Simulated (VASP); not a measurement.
# Cd2HgTe3 (P1) in VASP: single point with PBE

Aim: the single point of Cd2HgTe3 with PBE.

Program: VASP 6.6.1. These are calculated values, not measurements. Logs are shortened: lines on timing, memory, paths and dates and some standing lists are left out, and cuts for length are marked.

### Step 1. The cell of the first run

The typed cell holds 24 atoms: a = 9.428 Å, b = 9.427 Å, c = 11.459 Å, α = 90.22°, β = 89.77°, γ = 119.87°.

### Step 2. Single point, PBE

Contents of INCAR:

```
ALGO = Normal ; EDIFF = 1E-6
ENCUT = 520 ; GGA = PE
ISIF = 2 ; ISMEAR = 0
LASPH = T ; LCHARG = F
LREAL = Auto ; LUSENCCL = F
LWAVE = F ; NBANDS = 126
NELM = 80 ; PREC = Accurate
SIGMA = 0.1
```

Contents of KPOINTS:

```
k-points
0
Gamma
  4 4 3
```

Contents of POSCAR:

```
Cd2HgTe3
1.0
   -6.6814750000     -6.6510870000     -0.0017650000
    0.0017290000      6.6511160000      6.6806250000
   -6.6271780000      6.5946910000     -6.6262510000
Cd Te Hg
8 12 4
Direct
    0.5002442111      0.0001588379      0.9976715005
    0.0003933907      0.0002439093      0.9978610318
    0.8339188869      0.1668504397      0.6656864929
    0.3341630947      0.1672681483      0.6659609921
    0.5001784284      0.5003446200      0.9978852436
    0.0006967305      0.5005787725      0.9979941689
    0.8334374120      0.6668070672      0.6655901231
    0.3336900607      0.6665343927      0.6658775670
    0.3339580732      0.1669772553      0.9162985769
    0.8336358446      0.1669723296      0.9160383695
    0.6673006956      0.3334949289      0.5841980454
    0.1671329518      0.3333016172      0.5838684241
    0.5004355761      0.5009204334      0.2478785879
    0.0000571295      0.5005254422      0.2480017551
    0.3338019811      0.6669656613      0.9159980478
    0.8336624087      0.6668921749      0.9159924136
    0.6669928724      0.8335754390      0.5839895898
    0.1670991796      0.8336472394      0.5843851822
    0.5002614477      0.0008897427      0.2478195519
    0.0007039952      0.0008772940      0.2477162105
    0.6666726994      0.3338940632      0.3325037842
    0.1671201072      0.3344887643      0.3321734225
    0.6674479866      0.8347600554      0.3324131284
    0.1668577729      0.8340405535      0.3325285808
```

Potentials or basis: VASP PAW PBE potentials, release 64 (Cd, Te, Hg).

Run with:

```sh
$ cat potpaw_PBE.64/Cd/POTCAR potpaw_PBE.64/Te/POTCAR potpaw_PBE.64/Hg/POTCAR > POTCAR
$ mpirun -np 1 vasp_std > vasp.out
```

OUTCAR:

```text
EDIFF = 1E-6
   ENCUT = 520
   GGA = PE
   ISIF = 2
   ISMEAR = 0
   LASPH = T
   LREAL = Auto
   NELM = 80
   PREC = Accurate

 ion  position               nearest neighbor table
   1  0.500  0.000  0.998-  19 2.87   9 2.88  15 2.88  10 2.88
   2  0.000  0.000  0.998-  20 2.86  16 2.88   9 2.88  10 2.88
   3  0.834  0.167  0.666-  10 2.87  12 2.88  17 2.88  11 2.88
   4  0.334  0.167  0.666-   9 2.87  11 2.88  12 2.88  18 2.88
   5  0.500  0.500  0.998-  13 2.86  15 2.88   9 2.88  16 2.88
   6  0.001  0.501  0.998-  14 2.86  15 2.88  16 2.88  10 2.88
[... 16 lines left out ...]
  23  0.667  0.835  0.332-  17 2.88  20 2.89  19 2.89  13 2.89
  24  0.167  0.834  0.333-  18 2.89  20 2.89  19 2.89  14 2.89

  LATTYP: Found a triclinic cell.
 ALAT       =     9.4275696535
 B/A-ratio  =     0.9999382729
 C/A-ratio  =     1.2155144640
 COS(alpha) =     0.0038592312
 COS(beta)  =     0.0039724225
 COS(gamma) =     0.4980163180

  Lattice vectors:

 A1 = (   6.6814750000,   6.6510870000,   0.0017650000)
 A2 = (   0.0017290000,   6.6511160000,   6.6806250000)
 A3 = (   6.6271780000,  -6.5946910000,   6.6262510000)

Analysis of symmetry for initial positions (statically):
=====================================================================
 Subroutine PRICEL returns:
 Original cell was already a primitive cell.

 Routine SETGRP: Setting up the symmetry group for a
 triclinic supercell.

 Subroutine GETGRP returns: Found  1 space group operations
 (whereof  1 operations were pure point group operations)
 out of a pool of  2 trial point group operations.

The static configuration has the point symmetry C_1 .

Analysis of symmetry for dynamics (positions and initial velocities):
=====================================================================
 Subroutine PRICEL returns:
 Original cell was already a primitive cell.

 Routine SETGRP: Setting up the symmetry group for a
 triclinic supercell.

 Subroutine GETGRP returns: Found  1 space group operations
 (whereof  1 operations were pure point group operations)
 out of a pool of  2 trial point group operations.

The dynamic configuration has the point symmetry C_1 .

 Subroutine INISYM returns: Found  1 space group operations
 (whereof  1 operations are pure point group operations),
 and found     1 'primitive' translations

----------------------------------------------------------------------------------------
[... 142 lines left out ...]
   NFREE  =      0    steps in history (QN), initial steepest desc. (CG)
   ISIF   =      2    stress and relaxation
   ISYM   =      2    0-nonsym 1-usesym 2-fastsym
   POTIM  = 0.5000    time-step for ionic-motion
   TEBEG  =    0.0;   TEEND  =   0.0 temperature during run
   PSTRESS=    0.0 pullay stress
   NELECT =     216.0000    total number of electrons
   NUPDOWN=      -1.0000    fix difference up-down
   EMIN   =  10.00;   EMAX   =-10.00  energy-range for DOS
   EFERMI =   0.00;   METHOD = LEGACY
   ISMEAR =     0;   SIGMA  =   0.10  broadening in eV -4-tet -1-fermi 0-gaus
   EFERMI_NEDOS =   21; number of points for ismear=-14 and -15
   IALGO  =     38    algorithm
   IMIX   =      4    mixing-type and parameters
     AMIX     =   0.40;   BMIX     =  1.00
     AMIX_MAG =   1.60;   BMIX_MAG =  1.00
  volume/ion in A,a.u.               =      36.80       248.32
  Fermi-wavevector in a.u.,A,eV,Ry     =   1.023801  1.934704 14.261207  1.048169
  Thomas-Fermi vector in A             =   2.157554
   LORBIT       =      0    0 simple, 1 ext, 2 COOP (PROOUT), +10 PAW based schemes
   GGA     = PE    functional components
   LHFCALC =     F    Hartree Fock is set to
   AEXX    =    0.0000 exact exchange contribution
   IVDW    =     0    specifies the selected vdW correction
   LEPSILON=     F    determine dielectric tensor
   LRPA    =     F    only Hartree local field effects (RPA)
 non-spin polarized calculation
 Gauss-broadening in eV      SIGMA  =   0.10
  energy-cutoff  :      520.00
  volume of cell :      883.14
 maximum number of plane-waves:     23825
   NGX = 35   NGY = 35   NGZ = 43

 number of electron     216.0000025 magnetization

 Free energy of the ion-electron system (eV)
  ---------------------------------------------------
  ext. energy  EPLUGINS =         0.00000000
  ---------------------------------------------------
  free energy    TOTEN  =       -53.04795700 eV

  energy without entropy =      -53.04324392  energy(sigma->0) =      -53.04560046

 E-fermi :   1.9300     XC(G=0):  -8.2804

 val. band max:        1.8892984012   @ k =   0.0000   0.0000   0.0000
 cond. band min:       2.6529652314   @ k =   0.0000   0.0000   0.3333
 fundamental gap:      0.7636668302
 Fermi energy:         1.9300443784

 k-point     1 :       0.0000    0.0000    0.0000
  band No.  band energies     occupation
      1      -9.1400      2.00000
      2      -8.8547      2.00000
      3      -8.7985      2.00000
      4      -8.7377      2.00000
      5      -8.7360      2.00000
      6      -8.7320      2.00000
[... 2941 lines left out ...]
    119       5.0658      0.00000
    120       5.0666      0.00000

 [... further k-points ...]

 [bands above 120 left out]

------------------------ aborting loop because EDIFF is reached ----------------------------------------

  FORCE on cell =-STRESS in cart. coord.  units (eV):
  Direction    XX          YY          ZZ          XY          YZ          ZX
  --------------------------------------------------------------------------------------
  -------------------------------------------------------------------------------------
  Total       -1.5350509     -1.1403204     -1.5280332     -0.6551064     -0.6571619      0.5937966
  in kB       -2.7848522     -2.0687417     -2.7721209     -1.1884783     -1.1922072      1.0772514
  external PRESSURE =      -2.5419049 kB  Pullay stress =       0.0000000 kB

 VOLUME and BASIS-vectors are now :
 -----------------------------------------------------------------------------
  energy-cutoff  :      520.00
  volume of cell :      883.14
      direct lattice vectors                 reciprocal lattice vectors
    -6.681475000 -6.651087000 -0.001765000    -0.099789715 -0.050118970  0.049923416
     0.001729000  6.651116000  6.680625000    -0.049916486  0.050118063  0.099802826
    -6.627178000  6.594691000 -6.626251000    -0.050299512  0.050542674 -0.050306404

 POSITION                                       TOTAL-FORCE (eV/Angst)
 -----------------------------------------------------------------------------------
     -9.95412      3.25322     -6.61064        -0.002811     -0.005598      0.006464
     -6.61563      6.57959     -6.61045         0.018731     -0.009609      0.013983
     -9.98314     -0.04673     -3.29781         0.009856     -0.011436      0.009526
     -6.64586      3.28178     -3.29596         0.020924     -0.014443      0.006434
     -9.95423      6.58186     -3.27051        -0.000008     -0.013137      0.007006
     -6.61767      9.90624     -3.26878         0.022971     -0.006670      0.004176
[... 16 lines left out ...]
     -6.66105      3.30499      3.37289         0.020238     -0.016727      0.014943
     -3.31714      6.63044      3.36820         0.005791     -0.011702      0.008301
 -----------------------------------------------------------------------------------
    total drift:                                0.007026     -0.028899      0.021557

  FREE ENERGIE OF THE ION-ELECTRON SYSTEM (eV)
  ---------------------------------------------------
  free  energy   TOTEN  =       -53.0479570017 eV

  energy  without entropy=      -53.0432439245  energy(sigma->0) =      -53.04560046
```

OSZICAR:

```text
N       E                     dE             d eps       ncg     rms          rms(c)
DAV:   1     0.145578927890E+04    0.14558E+04   -0.94449E+04  6552   0.148E+03
DAV:   2     0.493902066517E+02   -0.14064E+04   -0.13643E+04  7186   0.340E+02
DAV:   3    -0.535172286656E+02   -0.10291E+03   -0.10204E+03  7456   0.878E+01
DAV:   4    -0.556913921901E+02   -0.21742E+01   -0.21667E+01  7654   0.112E+01
DAV:   5    -0.557251391866E+02   -0.33747E-01   -0.33735E-01  7464   0.151E+00    0.182E+01
DAV:   6    -0.531308175052E+02    0.25943E+01   -0.66073E+00  7126   0.112E+01    0.150E+01
DAV:   7    -0.530551876868E+02    0.75630E-01   -0.26028E+00  7004   0.360E+00    0.573E+00
DAV:   8    -0.530464627904E+02    0.87249E-02   -0.22135E-01  6952   0.211E+00    0.201E+00
DAV:   9    -0.530482156991E+02   -0.17529E-02   -0.22976E-02  6942   0.639E-01    0.726E-01
DAV:  10    -0.530476108942E+02    0.60480E-03   -0.62511E-03  7254   0.264E-01    0.244E-01
DAV:  11    -0.530477600264E+02   -0.14913E-03   -0.13152E-03  6974   0.111E-01    0.800E-02
DAV:  12    -0.530478796797E+02   -0.11965E-03   -0.14067E-04  7030   0.316E-02    0.432E-02
DAV:  13    -0.530479298513E+02   -0.50172E-04   -0.71241E-05  6848   0.343E-02    0.207E-02
DAV:  14    -0.530479577248E+02   -0.27874E-04   -0.44558E-05  6808   0.142E-02    0.287E-02
DAV:  15    -0.530479570017E+02    0.72314E-06   -0.66522E-06  6424   0.853E-03
   1 F= -.53047957E+02 E0= -.53045600E+02  d E =-.471308E-02
```

stdout:

```text
Offloading initialized ...    1 GPUs detected
 POSCAR found type information on POSCAR CdTeHg
 POSCAR found :  3 types and      24 ions
 scaLAPACK will be used selectively (only on CPU)
 LDA part: xc-table for (Slater+PW92), standard interpolation
 POSCAR, INCAR and KPOINTS ok, starting setup
 FFT: planning ... GRIDC
 FFT: planning ... GRID_SOFT
 FFT: planning ... GRID
 WAVECAR not read
 entering main loop
```

Wall time 2.1 min (1 × NVIDIA H100 80GB with 1 thread of Intel Xeon 8481C, shared host); peak memory 2.7 GiB.

What came out:

| Item | Value |
| --- | --- |
| Free energy | -53.0480 eV |
| Pressure | -0.3 GPa |
| Largest force | 0.056 eV/Å |
| Band gap on the k mesh | 0.01 eV |

Forces on the atoms (eV/Å):
```
Cd  -0.003 -0.006  0.006
Cd   0.019 -0.010  0.014
Cd   0.010 -0.011  0.010
Cd   0.021 -0.014  0.006
Cd   0.000 -0.013  0.007
Cd   0.023 -0.007  0.004
Cd   0.005 -0.012  0.015
Cd   0.027 -0.013  0.024
Te  -0.001  0.015 -0.006
Te  -0.023  0.010 -0.010
Te   0.010 -0.005  0.010
Te  -0.004  0.003  0.007
Te  -0.033  0.029 -0.025
Te  -0.029  0.026 -0.021
Te  -0.014  0.016 -0.019
Te  -0.015  0.014 -0.015
Te   0.002 -0.004  0.003
Te   0.006 -0.014  0.008
Te  -0.024  0.016 -0.037
Te  -0.029  0.035 -0.033
Hg   0.015 -0.008  0.017
Hg   0.012 -0.018  0.012
Hg   0.020 -0.017  0.015
Hg   0.006 -0.012  0.008
```

Levels at points of the mesh, in eV from the valence-band top:
| k point | band 104 | band 105 | band 106 | band 107 | band 108 | band 109 | band 110 | band 111 | band 112 | band 113 |
| --- | --- | --- | --- | --- | --- | --- | --- | --- | --- | --- |
| (0.00, 0.00, 0.00) | -0.57 | -0.56 | -0.06 | -0.01 | 0.00 | 0.01 | 1.33 | 1.62 | 1.96 | 1.97 |
| (0.50, 0.00, 0.00) | -0.74 | -0.53 | -0.53 | -0.50 | -0.50 | 1.67 | 1.67 | 2.32 | 2.32 | 2.53 |
| (0.00, 0.50, 0.00) | -0.75 | -0.53 | -0.53 | -0.50 | -0.50 | 1.67 | 1.67 | 2.32 | 2.33 | 2.53 |
| (0.50, 0.50, 0.00) | -0.76 | -0.54 | -0.53 | -0.49 | -0.49 | 1.67 | 1.67 | 2.32 | 2.33 | 2.51 |

Caveat: spin-orbit coupling is left out, which moves the levels of the heavy elements.

The gap in the log of VASP goes by the Fermi energy; the results here count the filled bands.